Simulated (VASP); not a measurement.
# In3Ga13Ag16S32 (P1) in VASP: single point with HSE06

Aim: the single point of In3Ga13Ag16S32 with HSE06.

Everything below comes from runs of VASP 6.6.1. Logs are shortened: lines on timing, memory, paths and dates and some standing lists are left out, and cuts for length are marked.

## 1. The cell of the first run

The typed cell holds 64 atoms: a = 11.344 Å, b = 11.359 Å, c = 10.662 Å, α = 90.00°, β = 90.00°, γ = 90.00°.

## 2. Single point, HSE06

POSCAR

```
In3Ga13Ag16S32
1.0
   11.3438460000     -0.0000290000     -0.0000460000
   -0.0000290000     11.3586420000     -0.0000460000
   -0.0000420000     -0.0000420000     10.6618930000
Ag Ga In S
16 13 3 32
Direct
    0.0014470000      0.0043960000      0.9973570000
    0.0009260000      0.5036640000      0.9916980000
    0.4994510000      0.9952830000      0.0045460000
    0.4991960000      0.4954900000      0.9975410000
    0.0046400000      0.2505350000      0.2539790000
    0.0043510000      0.7487500000      0.2532070000
    0.4920900000      0.2494280000      0.2468510000
    0.5012690000      0.7540440000      0.2445850000
    0.2523730000      0.0003610000      0.7570910000
    0.2500980000      0.5035410000      0.7629450000
    0.7496140000      0.0005270000      0.7426960000
    0.7535250000      0.4954160000      0.7501230000
    0.2481590000      0.2485260000      0.4955860000
    0.2480220000      0.7516120000      0.5006690000
    0.7514440000      0.2496050000      0.5152730000
    0.7508070000      0.7556820000      0.5110780000
    0.0055600000      0.0019210000      0.5029730000
    0.0050590000      0.5023370000      0.5031900000
    0.4940200000      0.9979230000      0.5024680000
    0.2483520000      0.9998730000      0.2490930000
    0.2461700000      0.5023200000      0.2445770000
    0.2486550000      0.2488280000      0.0004860000
    0.2479150000      0.7509840000      0.9989760000
    0.7507050000      0.2487430000      0.9904420000
    0.7504780000      0.7512680000      0.9919140000
    0.0030970000      0.2475210000      0.7489390000
    0.0026990000      0.7499240000      0.7489760000
    0.4953540000      0.2463450000      0.7527850000
    0.5000230000      0.7543350000      0.7534580000
    0.4945950000      0.4992160000      0.5023990000
    0.7521790000      0.0003930000      0.2496650000
    0.7553520000      0.4981180000      0.2457870000
    0.1399900000      0.1244380000      0.1249510000
    0.1371690000      0.6250030000      0.1196940000
    0.6353330000      0.1327170000      0.1153240000
    0.6355630000      0.6309370000      0.1132490000
    0.1145410000      0.1233920000      0.6276440000
    0.1139030000      0.6242260000      0.6286710000
    0.6027180000      0.1231680000      0.6254160000
    0.6133270000      0.6303600000      0.6360520000
    0.3556740000      0.3759880000      0.1227470000
    0.3550530000      0.8748800000      0.1242100000
    0.8700060000      0.3647090000      0.1107630000
    0.8676060000      0.8662730000      0.1154250000
    0.3731980000      0.1070110000      0.3735200000
    0.3668680000      0.6168680000      0.3633720000
    0.8824330000      0.1168510000      0.3866480000
    0.8805970000      0.6167610000      0.3867650000
    0.1259160000      0.3936800000      0.3741950000
    0.1246370000      0.8921020000      0.3745060000
    0.6253570000      0.3742260000      0.3754780000
    0.6173720000      0.8840590000      0.3837510000
    0.1243650000      0.3556220000      0.8753100000
    0.1240680000      0.8589900000      0.8745580000
    0.6235750000      0.3580450000      0.8697840000
    0.6257920000      0.8646070000      0.8730250000
    0.3775570000      0.3668030000      0.6361350000
    0.3865900000      0.8735080000      0.6276360000
    0.8968480000      0.3752120000      0.6261730000
    0.8964800000      0.8769140000      0.6259660000
    0.3749920000      0.1383870000      0.8809690000
    0.3764320000      0.6444050000      0.8781160000
    0.8746560000      0.1376940000      0.8678940000
    0.8743720000      0.6411710000      0.8687200000
```

INCAR.step1

```
PREC = Accurate
ENCUT = 520
EDIFF = 1E-5
ISMEAR = -1
SIGMA = 0.05
LREAL = Auto
LASPH = True
NELM = 100
ALGO = Normal
ISIF = 2
LWAVE = True
LCHARG = False
NBANDS = 326
GGA = PE
LUSENCCL = False
```

INCAR.step2

```
PREC = Accurate
ENCUT = 520
EDIFF = 1E-6
ISMEAR = -1
SIGMA = 0.05
LREAL = Auto
LASPH = True
NELM = 100
ALGO = Normal
ISIF = 2
LWAVE = False
LCHARG = False
GGA = PE
LHFCALC = True
HFSCREEN = 0.2079
PRECFOCK = Fast
NBANDS = 326
ISTART = 1
LUSENCCL = False
```

KPOINTS

```
regular mesh
0
Gamma
  1 1 1
```

Potentials or basis: VASP PAW PBE potentials, release 64 (Ag, Ga_d, In_d, S).

Launch:

```
$ cat potpaw_PBE.64/Ag/POTCAR potpaw_PBE.64/Ga_d/POTCAR potpaw_PBE.64/In_d/POTCAR potpaw_PBE.64/S/POTCAR > POTCAR
$ cp INCAR.step1 INCAR
$ mpirun -np 1 vasp_gam > vasp.out
$ cp INCAR.step2 INCAR
$ mpirun -np 1 vasp_gam > vasp.out
```

OUTCAR:

```text
PREC = Accurate
   ENCUT = 520
   EDIFF = 1E-6
   ISMEAR = -1
   LREAL = Auto
   LASPH = True
   NELM = 100
   ISIF = 2
   GGA = PE
   LHFCALC = True
   HFSCREEN = 0.2079
   PRECFOCK = Fast
   ISTART = 1

 ion  position               nearest neighbor table
   1  0.001  0.004  0.997-  33 2.49  63 2.50  44 2.52  54 2.53
   2  0.001  0.504  0.992-  34 2.48  64 2.49  43 2.51  53 2.52
   3  0.499  0.995  0.005-  42 2.49  35 2.49  56 2.49  61 2.52
   4  0.499  0.495  0.998-  41 2.51  36 2.51  55 2.51  62 2.53
   5  0.005  0.251  0.254-  49 2.49  47 2.50  33 2.51  43 2.52
   6  0.004  0.749  0.253-  50 2.49  48 2.50  34 2.50  44 2.52
[... 56 lines left out ...]
  63  0.875  0.138  0.868-  24 2.30  26 2.30  11 2.49   1 2.50
  64  0.874  0.641  0.869-  25 2.29  27 2.30  12 2.49   2 2.49

  LATTYP: Found a simple orthorhombic cell.
 ALAT       =    10.6618930002
 B/A-ratio  =     1.0639617186
 C/A-ratio  =     1.0653494647

  Lattice vectors:

 A1 = (  -0.0000420000,  -0.0000420000,  10.6618930000)
 A2 = (  11.3438460000,  -0.0000290000,  -0.0000460000)
 A3 = (  -0.0000290000,  11.3586420000,  -0.0000460000)

Analysis of symmetry for initial positions (statically):
=====================================================================
 Subroutine PRICEL returns:
 Original cell was already a primitive cell.

 Routine SETGRP: Setting up the symmetry group for a
 simple orthorhombic supercell.

 Subroutine GETGRP returns: Found  1 space group operations
 (whereof  1 operations were pure point group operations)
 out of a pool of  8 trial point group operations.

The static configuration has the point symmetry C_1 .

Analysis of symmetry for dynamics (positions and initial velocities):
=====================================================================
 Subroutine PRICEL returns:
 Original cell was already a primitive cell.

 Routine SETGRP: Setting up the symmetry group for a
 simple orthorhombic supercell.

 Subroutine GETGRP returns: Found  1 space group operations
 (whereof  1 operations were pure point group operations)
 out of a pool of  8 trial point group operations.

The dynamic configuration has the point symmetry C_1 .

 Subroutine INISYM returns: Found  1 space group operations
 (whereof  1 operations are pure point group operations),
 and found     1 'primitive' translations

----------------------------------------------------------------------------------------

                                     Primitive cell

  volume of cell :    1373.7922

  direct lattice vectors                    reciprocal lattice vectors
    11.343846000 -0.000029000 -0.000046000     0.088153524  0.000000225  0.000000347
    -0.000029000 11.358642000 -0.000046000     0.000000225  0.088038693  0.000000347
    -0.000042000 -0.000042000 10.661893000     0.000000380  0.000000380  0.093791975

  length of vectors
    11.343846000 11.358642000 10.661893000     0.088153524  0.088038693  0.093791975

  position of ions in fractional coordinates (direct lattice)
     0.001447000  0.004396000  0.997357000
     0.000926000  0.503664000  0.991698000
     0.499451000  0.995283000  0.004546000
     0.499196000  0.495490000  0.997541000
     0.004640000  0.250535000  0.253979000
     0.004351000  0.748750000  0.253207000
[... 56 lines left out ...]
     0.874656000  0.137694000  0.867894000
     0.874372000  0.641171000  0.868720000

  ion indices of the primitive-cell ions
   primitive index   ion index
                 1           1
                 2           2
                 3           3
                 4           4
                 5           5
                 6           6
[... 56 lines left out ...]
                63          63
                64          64

----------------------------------------------------------------------------------------

 KPOINTS: regular mesh

Automatic generation of k-mesh.
 Grid dimensions read from file:
 generate k-points for:    1    1    1

 Generating k-lattice:

  Cartesian coordinates                     Fractional coordinates (reciprocal lattice)
     0.088153524  0.000000225  0.000000347     1.000000000 -0.000000000  0.000000000
     0.000000225  0.088038693  0.000000347    -0.000000000  1.000000000 -0.000000000
     0.000000380  0.000000380  0.093791975    -0.000000000 -0.000000000  1.000000000

  Length of vectors
     0.088153524  0.088038693  0.093791975

  Shift w.r.t. Gamma in fractional coordinates (k-lattice)
     0.000000000  0.000000000  0.000000000

 Subroutine IBZKPT returns following result:
 ===========================================

 Found      1 irreducible k-points:

 Following reciprocal coordinates:
            Coordinates               Weight
  0.000000  0.000000  0.000000      1.000000
   k-points           NKPTS =      1   k-points in BZ     NKDIM =      1   number of bands    NBANDS=    326
   number of dos      NEDOS =    301   number of ions     NIONS =     64
   total plane-waves  NPLWV = 564480
   dimension x,y,z NGX =    84 NGY =   84 NGZ =   80
   dimension x,y,z NGXF=   168 NGYF=  168 NGZF=  160
   ions per type =              16  13   3  32
   NGX,Y,Z   is equivalent  to a cutoff of  12.31, 12.29, 12.47 a.u.
   NGXF,Y,Z  is equivalent  to a cutoff of  24.62, 24.59, 24.95 a.u.
 SYSTEM =  unknown system
   PREC   = accura    normal or accurate (medium, high low for compatibility)
   ISTART =      1    job   : 0-new  1-cont  2-samecut
   ICHARG =      0    charge: 1-file 2-atom 10-const
   ISPIN  =      1    spin polarized calculation?
   LNONCOLLINEAR =      F non collinear calculations
   LSORBIT =      F    spin-orbit coupling
   LASPH  =      T    aspherical Exc in radial PAW
   ENCUT  =  520.0 eV  38.22 Ry    6.18 a.u.  21.09 21.12 19.82*2*pi/ulx,y,z
   NELM   =    100;   NELMIN=  2; NELMDL=  0     # of ELM steps
   EDIFF  = 0.1E-05   stopping-criterion for ELM
   LREAL  =      T    real-space projection
   EDIFFG = 0.1E-04   stopping-criterion for IOM
   NSW    =      0    number of steps for IOM
   IBRION =     -1    ionic relax: 0-MD 1-quasi-New 2-CG
   NFREE  =      0    steps in history (QN), initial steepest desc. (CG)
   ISIF   =      2    stress and relaxation
   ISYM   =      3    0-nonsym 1-usesym 2-fastsym
   POTIM  = 0.5000    time-step for ionic-motion
   TEBEG  =    0.0;   TEEND  =   0.0 temperature during run
   PSTRESS=    0.0 pullay stress
   NELECT =     576.0000    total number of electrons
   NUPDOWN=      -1.0000    fix difference up-down
   EMIN   =  10.00;   EMAX   =-10.00  energy-range for DOS
   EFERMI =   0.00;   METHOD = LEGACY
   ISMEAR =    -1;   SIGMA  =   0.05  broadening in eV -4-tet -1-fermi 0-gaus
   EFERMI_NEDOS =   21; number of points for ismear=-14 and -15
   IALGO  =     38    algorithm
   IMIX   =      1    mixing-type and parameters
     AMIX     =   0.40;   BMIX     =  1.00
     AMIX_MAG =   1.60;   BMIX_MAG =  1.00
  volume/ion in A,a.u.               =      21.47       144.86
  Fermi-wavevector in a.u.,A,eV,Ry     =   1.225299  2.315479 20.427201  1.501357
  Thomas-Fermi vector in A             =   2.360342
   LORBIT       =      0    0 simple, 1 ext, 2 COOP (PROOUT), +10 PAW based schemes
   GGA     = PE    functional components
   LHFCALC =     T    Hartree Fock is set to
   PRECFOCK=fast      Normal, Fast or Accurate (Low or Medium for compatibility)
   ENCUT4O =  -1.0   cutoff for four orbital integrals eV
   NKREDX  =     1    reduce k-point grid by
   NKREDY  =     1    reduce k-point grid by
   NKREDZ  =     1    reduce k-point grid by
   AEXX    =    0.2500 exact exchange contribution
   HFSCREEN=    0.2079 screening length (either q_TF or 0.3 A-1)
   HFSCREENC=   0.2079 screening length for correlation (either q_TF or 0.3 A-1)
   ENCUTFOCK=  -1.0 apply spherical cutoff to Coloumb kernel
   IVDW    =     0    specifies the selected vdW correction
   LEPSILON=     F    determine dielectric tensor
   LRPA    =     F    only Hartree local field effects (RPA)
 non-spin polarized calculation
  energy-cutoff  :      520.00
  volume of cell :     1373.79
 maximum number of plane-waves:     18474
  NGX = 48; NGY = 48; NGZ = 42

 number of electron     576.0000003 magnetization

 Free energy of the ion-electron system (eV)
  ---------------------------------------------------
  ext. energy  EPLUGINS =         0.00000000
  ---------------------------------------------------
  free energy    TOTEN  =      -302.25100114 eV

  energy without entropy =     -302.25100114  energy(sigma->0) =     -302.25100114

 E-fermi :   4.7195     XC(G=0):  -8.0246

 val. band max:        3.6965596442   @ k =   0.0000   0.0000   0.0000
 cond. band min:       5.7405697124   @ k =   0.0000   0.0000   0.0000
 fundamental gap:      2.0440100682
 Fermi energy:         4.7195340025

 k-point     1 :       0.0000    0.0000    0.0000
  band No.  band energies     occupation
      1     -13.6866      2.00000
      2     -13.6843      2.00000
      3     -13.6837      2.00000
      4     -13.6814      2.00000
      5     -13.6779      2.00000
      6     -13.6775      2.00000
[... 292 lines left out ...]
    299       7.7433      0.00000
    300       7.7512      0.00000
 [bands above 300 left out]

------------------------ aborting loop because EDIFF is reached ----------------------------------------

  FORCE on cell =-STRESS in cart. coord.  units (eV):
  Direction    XX          YY          ZZ          XY          YZ          ZX
  --------------------------------------------------------------------------------------
  -------------------------------------------------------------------------------------
  Total       21.0118006     20.8736939     16.0430998      1.5258506      1.2657711      1.4146846
  in kB       24.5048924     24.3438262     18.7101734      1.7795146      1.4761983      1.6498678
  external PRESSURE =      22.5196307 kB  Pullay stress =       0.0000000 kB

 VOLUME and BASIS-vectors are now :
 -----------------------------------------------------------------------------
  energy-cutoff  :      520.00
  volume of cell :     1373.79
      direct lattice vectors                 reciprocal lattice vectors
    11.343846000 -0.000029000 -0.000046000     0.088153524  0.000000225  0.000000347
    -0.000029000 11.358642000 -0.000046000     0.000000225  0.088038693  0.000000347
    -0.000042000 -0.000042000 10.661893000     0.000000380  0.000000380  0.093791975

 POSITION                                       TOTAL-FORCE (eV/Angst)
 -----------------------------------------------------------------------------------
      0.01637      0.04989     10.63371        -0.034957     -0.023148     -0.038784
      0.01045      5.72090     10.57335        -0.034867     -0.015577     -0.051805
      5.66567     11.30505      0.04840        -0.025229     -0.026858     -0.026237
      5.66275      5.62804     10.63563        -0.030982     -0.029958     -0.039911
      0.05262      2.84573      2.70789        -0.030725     -0.039017     -0.033861
      0.04932      8.50477      2.69963        -0.024573     -0.039755     -0.026908
[... 56 lines left out ...]
      9.92192      1.56396      9.25335         0.017741      0.506595      0.014147
      9.91869      7.28277      9.26213         0.037440      0.514397      0.004128
 -----------------------------------------------------------------------------------
    total drift:                                0.027607      0.008135      0.013594

  FREE ENERGIE OF THE ION-ELECTRON SYSTEM (eV)
  ---------------------------------------------------
  free  energy   TOTEN  =      -302.2510011430 eV

  energy  without entropy=     -302.2510011372  energy(sigma->0) =     -302.25100114
```

Run time: 22 min. Hardware: 1 × NVIDIA H100 80GB with 1 thread of AMD EPYC 7R13 (Zen 3), shared host; peak memory 1.8 GiB.

What came out:

```yaml
Free_energy: -302.2510 eV
Pressure: 2.3 GPa
Largest_force: 0.526 eV/Å
Band_gap_on_the_k_mesh: 2.04 eV
```

Forces on the atoms (eV/Å):
```
Ag  -0.035 -0.023 -0.039
Ag  -0.035 -0.016 -0.052
Ag  -0.025 -0.027 -0.026
Ag  -0.031 -0.030 -0.040
Ag  -0.031 -0.039 -0.034
Ag  -0.025 -0.040 -0.027
Ag  -0.029 -0.036 -0.042
Ag  -0.026 -0.038 -0.046
Ag  -0.027 -0.029 -0.035
Ag  -0.034 -0.022 -0.018
Ag  -0.020 -0.037 -0.042
Ag  -0.028 -0.041 -0.039
Ag  -0.040 -0.034 -0.063
Ag  -0.040 -0.026 -0.029
Ag  -0.029 -0.049  0.002
Ag  -0.028 -0.043 -0.037
Ga  -0.024 -0.019  0.002
Ga  -0.024 -0.022 -0.005
Ga  -0.018 -0.040 -0.013
Ga  -0.019 -0.028 -0.010
Ga  -0.035 -0.008 -0.014
Ga  -0.024 -0.028 -0.021
Ga  -0.024 -0.021 -0.009
Ga  -0.011 -0.041 -0.013
Ga  -0.009 -0.028 -0.016
Ga  -0.018 -0.024 -0.012
Ga  -0.035 -0.024 -0.006
Ga  -0.045 -0.021 -0.013
Ga  -0.024 -0.029 -0.011
In   0.003 -0.032 -0.016
In  -0.010 -0.011 -0.003
In  -0.052 -0.037  0.001
S    0.485  0.023  0.038
S    0.493  0.021  0.027
S    0.511  0.038  0.010
S    0.521  0.032  0.009
S   -0.429  0.050  0.034
S   -0.428  0.039  0.035
S   -0.460  0.030  0.010
S   -0.479  0.016  0.011
S   -0.463  0.043  0.017
S   -0.467  0.042  0.030
S   -0.448  0.026  0.014
S   -0.452  0.030  0.021
S    0.036 -0.466  0.021
S    0.042 -0.445  0.013
S    0.012 -0.460  0.014
S    0.017 -0.476  0.019
S    0.020  0.521  0.023
S    0.027  0.502  0.026
S    0.035  0.525  0.015
S    0.025  0.506  0.047
S    0.052 -0.460  0.039
S    0.049 -0.452  0.041
S    0.027 -0.447  0.009
S    0.032 -0.442  0.019
S    0.493  0.015  0.067
S    0.494  0.036  0.028
S    0.498  0.058  0.000
S    0.502  0.044  0.004
S    0.013  0.485  0.042
S    0.036  0.488  0.022
S    0.018  0.507  0.014
S    0.037  0.514  0.004
```

Caveat: the k points lie up to 0.59 Å⁻¹ apart; the PAW data sets were made with another functional, which shifts forces and pressure a little; spin-orbit coupling is left out, which moves the levels of the heavy elements. A k mesh can miss the band edges.
